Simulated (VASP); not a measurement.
# NaHF2 (R-3m) in VASP: further runs

Runs on NaHF2. Level: PBEsol+D3(BJ). Tasks: single point.

All numbers are computed with VASP 6.6.1; they aren't measurements. Logs are shortened: lines on timing, memory, paths and dates and some standing lists are left out, and cuts for length are marked.

### Step 1. The cell of the first run

It takes space group R-3m (No. 166, trigonal). The conventional cell has a = 3.428 Å, b = 3.428 Å, c = 14.694 Å, α = 90.00°, β = 90.00°, γ = 120.00°. Na (site symmetry -3m) has 6 F at 2.33 Å and 6 H at 3.15 Å within 3.2 Å. H (site symmetry -3m) has 2 F at 1.22 Å within 1.6 Å. F (site symmetry 3m) has 1 H at 1.22 Å within 1.6 Å.

### Step 2. Single point, PBEsol+D3(BJ)

Input file INCAR:

```
ALGO = Normal
EDIFF = 1E-7
ENCUT = 520
GGA = PS
ISIF = 2
ISMEAR = 0
IVDW = 12
LASPH = T
LCHARG = F
LREAL = F
LWAVE = F
NBANDS = 19
NELM = 100
PREC = Accurate
SIGMA = 0.05
```

Input file KPOINTS:

```
k-points
0
Gamma
  9 9 9
```

Input file POSCAR:

```
NaHF2
1.0
    1.7138837399      0.9895112386      4.8981333333
   -1.7138837399      0.9895112386      4.8981333333
    0.0000000000     -1.9790224772      4.8981333333
Na H F
1 1 2
Direct
    0.0000000000      0.0000000000      0.0000000000
    0.5000000000      0.5000000000      0.5000000000
    0.4168825606      0.4168825606      0.4168825606
    0.5831174394      0.5831174394      0.5831174394
```

Potentials or basis: VASP PAW PBE potentials, release 64 (Na_pv, H, F).

On the command line:

```bash
$ cat potpaw_PBE.64/Na_pv/POTCAR potpaw_PBE.64/H/POTCAR potpaw_PBE.64/F/POTCAR > POTCAR
$ mpirun -np 1 vasp_std > vasp.out
```

OUTCAR:

```text
EDIFF = 1E-7
   ENCUT = 520
   GGA = PS
   ISIF = 2
   ISMEAR = 0
   IVDW = 12
   LASPH = T
   LREAL = F
   NELM = 100
   PREC = Accurate
 IVDW          = 12

 ion  position               nearest neighbor table
   1  0.000  0.000  0.000-   4 2.33   4 2.33   3 2.33   3 2.33   4 2.33   3 2.33
   2  0.500  0.500  0.500-   3 1.22   4 1.22
   3  0.417  0.417  0.417-   2 1.22   1 2.33   1 2.33   1 2.33
   4  0.583  0.583  0.583-   2 1.22   1 2.33   1 2.33   1 2.33

  LATTYP: Found a trigonal (rhomboedric) cell.
 ALAT       =     5.2828250128
 COS(alpha) =     0.7894960441

  Lattice vectors:

 A1 = (   1.7138837399,   0.9895112386,   4.8981333333)
 A2 = (  -1.7138837399,   0.9895112386,   4.8981333333)
 A3 = (   0.0000000000,  -1.9790224772,   4.8981333333)

Analysis of symmetry for initial positions (statically):
=====================================================================
 Subroutine PRICEL returns:
 Original cell was already a primitive cell.

 Routine SETGRP: Setting up the symmetry group for a
 trigonal (rhombohedral) supercell.

 Subroutine GETGRP returns: Found 12 space group operations
 (whereof 12 operations were pure point group operations)
 out of a pool of 12 trial point group operations.

The static configuration has the point symmetry D_3d.

Analysis of symmetry for dynamics (positions and initial velocities):
=====================================================================
 Subroutine PRICEL returns:
 Original cell was already a primitive cell.

 Routine SETGRP: Setting up the symmetry group for a
 trigonal (rhombohedral) supercell.

 Subroutine GETGRP returns: Found 12 space group operations
 (whereof 12 operations were pure point group operations)
 out of a pool of 12 trial point group operations.

The dynamic configuration has the point symmetry D_3d.

 Subroutine INISYM returns: Found 12 space group operations
 (whereof 12 operations are pure point group operations),
 and found     1 'primitive' translations

----------------------------------------------------------------------------------------

                                     Primitive cell

  volume of cell :      49.8407

  direct lattice vectors                    reciprocal lattice vectors
     1.713883740  0.989511239  4.898133333     0.291735074  0.168433324  0.068053136
    -1.713883740  0.989511239  4.898133333    -0.291735074  0.168433324  0.068053136
[... 89 lines left out ...]
   EDIFF  = 0.1E-06   stopping-criterion for ELM
   LREAL  =      F    real-space projection
   EDIFFG = 0.1E-05   stopping-criterion for IOM
   NSW    =      0    number of steps for IOM
   IBRION =     -1    ionic relax: 0-MD 1-quasi-New 2-CG
   NFREE  =      0    steps in history (QN), initial steepest desc. (CG)
   ISIF   =      2    stress and relaxation
   ISYM   =      2    0-nonsym 1-usesym 2-fastsym
   POTIM  = 0.5000    time-step for ionic-motion
   TEBEG  =    0.0;   TEEND  =   0.0 temperature during run
   PSTRESS=    0.0 pullay stress
   NELECT =      22.0000    total number of electrons
   NUPDOWN=      -1.0000    fix difference up-down
   EMIN   =  10.00;   EMAX   =-10.00  energy-range for DOS
   EFERMI =   0.00;   METHOD = LEGACY
   ISMEAR =     0;   SIGMA  =   0.05  broadening in eV -4-tet -1-fermi 0-gaus
   EFERMI_NEDOS =   21; number of points for ismear=-14 and -15
   IALGO  =     38    algorithm
   IMIX   =      4    mixing-type and parameters
     AMIX     =   0.40;   BMIX     =  1.00
     AMIX_MAG =   1.60;   BMIX_MAG =  1.00
  volume/ion in A,a.u.               =      12.46        84.09
  Fermi-wavevector in a.u.,A,eV,Ry     =   1.246487  2.355519 21.139777  1.553730
  Thomas-Fermi vector in A             =   2.380662
   LORBIT       =      0    0 simple, 1 ext, 2 COOP (PROOUT), +10 PAW based schemes
   GGA     = PS    functional components
   LHFCALC =     F    Hartree Fock is set to
   AEXX    =    0.0000 exact exchange contribution
   IVDW    =    12    specifies the selected vdW correction
   LEPSILON=     F    determine dielectric tensor
   LRPA    =     F    only Hartree local field effects (RPA)
 non-spin polarized calculation
 Gauss-broadening in eV      SIGMA  =   0.05
  energy-cutoff  :      520.00
  volume of cell :       49.84
 maximum number of plane-waves:      1357
   NGX = 19   NGY = 19   NGZ = 19

 number of electron      21.9999998 magnetization

 Free energy of the ion-electron system (eV)
  ---------------------------------------------------
  ext. energy  EPLUGINS =         0.00000000
  ---------------------------------------------------
  free energy    TOTEN  =       -17.55378501 eV

  energy without entropy =      -17.55378501  energy(sigma->0) =      -17.55378501

 E-fermi :  -3.8662     XC(G=0):  -8.0546

 val. band max:       -4.1101700691   @ k =   0.4444   0.4444   0.4444
 cond. band min:       2.4881782606   @ k =   0.0000   0.0000   0.0000
 fundamental gap:      6.5983483297
 Fermi energy:        -3.8661889446

 k-point     1 :       0.0000    0.0000    0.0000
  band No.  band energies     occupation
      1     -24.0673      2.00000
      2     -23.4419      2.00000
      3     -22.5089      2.00000
      4     -22.5089      2.00000
      5     -22.2578      2.00000
      6      -8.6032      2.00000
[... 505 lines left out ...]
      6      -8.1401      2.00000
[... 11 lines left out ...]
     18      15.2836      0.00000
     19      15.7959      0.00000

 [... further k-points ...]

------------------------ aborting loop because EDIFF is reached ----------------------------------------

 Edisp (eV)   -0.26638

 E8    (eV) :    -0.1588

  FORCE on cell =-STRESS in cart. coord.  units (eV):
  Direction    XX          YY          ZZ          XY          YZ          ZX
  --------------------------------------------------------------------------------------
  -------------------------------------------------------------------------------------
  Total      -0.35415    -0.35415    -4.79851     0.00000     0.00000     0.00000
  in kB     -11.38452   -11.38452  -154.25277     0.00000     0.00000     0.00000
  external pressure =      -59.01 kB  Pullay stress =        0.00 kB

 VOLUME and BASIS-vectors are now :
 -----------------------------------------------------------------------------
  energy-cutoff  :      520.00
  volume of cell :       49.84
      direct lattice vectors                 reciprocal lattice vectors
     1.713883740  0.989511239  4.898133333     0.291735074  0.168433324  0.068053136
    -1.713883740  0.989511239  4.898133333    -0.291735074  0.168433324  0.068053136
     0.000000000 -1.979022477  4.898133333     0.000000000 -0.336866647  0.068053136

 POSITION                                       TOTAL-FORCE (eV/Angst)
 -----------------------------------------------------------------------------------
      0.00000      0.00000      0.00000        -0.000000     -0.000000      0.000000
      0.00000      0.00000      7.34720         0.000000     -0.000000     -0.000000
      0.00000      0.00000      6.12584        -0.000000     -0.000000      1.428701
      0.00000      0.00000      8.56856        -0.000000      0.000000     -1.428701
 -----------------------------------------------------------------------------------
    total drift:                               -0.000000     -0.000000     -0.000000

  FREE ENERGIE OF THE ION-ELECTRON SYSTEM (eV)
  ---------------------------------------------------
  free  energy   TOTEN  =       -17.8201629917 eV

  energy  without entropy=      -17.8201629917  energy(sigma->0) =      -17.82016299
```

Wall time 2.2 min (1 thread of AMD EPYC 7R43 (Zen 3), shared host); peak memory 0.24 GiB.

What came out:

* Free energy: -17.8202 eV
* Pressure: -5.9 GPa
* Largest force: 1.429 eV/Å
* Band gap on the k mesh: 6.60 eV (least direct gap 6.77 eV)
* Dispersion energy per atom: -0.067 eV

Forces in eV/Å, atoms in the order of the input:
```
Na   0.000  0.000  0.000
H    0.000  0.000  0.000
F    0.000  0.000  1.429
F    0.000  0.000 -1.429
```

Levels at points of the mesh, in eV from the valence-band top:
| k point | band 8 | band 9 | band 10 | band 11 | band 12 | band 13 | band 14 | band 15 |
| --- | --- | --- | --- | --- | --- | --- | --- | --- |
| (0.00, 0.00, 0.00) | -0.33 | -0.33 | -0.18 | -0.18 | 6.60 | 12.65 | 13.48 | 15.34 |

Caveat: the stress differs along the axes, from -15 to -1 GPa; the PAW data sets were made with another functional, which shifts forces and pressure a little. A k mesh can miss the band edges.

### Step 3. Single point, PBEsol+D3(BJ)

This run uses another cell than the first one, of 12.35 Å³/atom.

Input file INCAR:

```
PREC = Accurate
ENCUT = 520
EDIFF = 1E-7
ISMEAR = 0
SIGMA = 0.05
LREAL = F
LASPH = T
NELM = 100
ALGO = Normal
ISIF = 2
LWAVE = F
LCHARG = F
GGA = PS
IVDW = 12
NBANDS = 19
```

Input file KPOINTS:

```
Automatic mesh
0
Gamma
  9 9 9
```

Input file POSCAR:

```
NaHF2
1.0
    1.8338500000      1.0587737912      4.2401666667
   -1.8338500000      1.0587737912      4.2401666667
    0.0000000000     -2.1175475823      4.2401666667
Na H F
1 1 2
Direct
    0.0000000000      0.0000000000      0.0000000000
    0.5000000000      0.5000000000      0.5000000000
    0.4168825606      0.4168825606      0.4168825606
    0.5831174394      0.5831174394      0.5831174394
```

Potentials or basis: VASP PAW PBE potentials, release 64 (Na_pv, H, F).

On the command line:

```bash
$ cat potpaw_PBE.64/Na_pv/POTCAR potpaw_PBE.64/H/POTCAR potpaw_PBE.64/F/POTCAR > POTCAR
$ mpirun -np 1 vasp_std > vasp.out
```

It took 1.8 min on 1 thread of AMD EPYC (Zen 3), shared host; peak memory 0.22 GiB.

It converged, with:

- Free energy: -17.6726 eV
- Pressure: 5.1 GPa
- Largest force: 3.191 eV/Å
- Band gap on the k mesh: 6.59 eV (least direct gap 6.60 eV)
- Dispersion energy per atom: -0.067 eV

Forces in eV/Å, atoms in the order of the input:
```
Na   0.000  0.000  0.000
H    0.000  0.000  0.000
F    0.000  0.000 -3.191
F    0.000  0.000  3.191
```

Stress tensor (GPa, compression positive):
```
-3.29  0.00  0.00
 0.00 -3.29  0.00
 0.00  0.00 21.74
```

Levels at points of the mesh, in eV from the valence-band top:
```csv
k point,band 9,band 10,band 11,band 12,band 13,band 14
"(0.00, 0.00, 0.00)",-0.42,-0.42,-0.01,6.59,13.54,15.01
```

Caveat: the stress differs along the axes, from -3 to 22 GPa; the PAW data sets were made with another functional, which shifts forces and pressure a little.
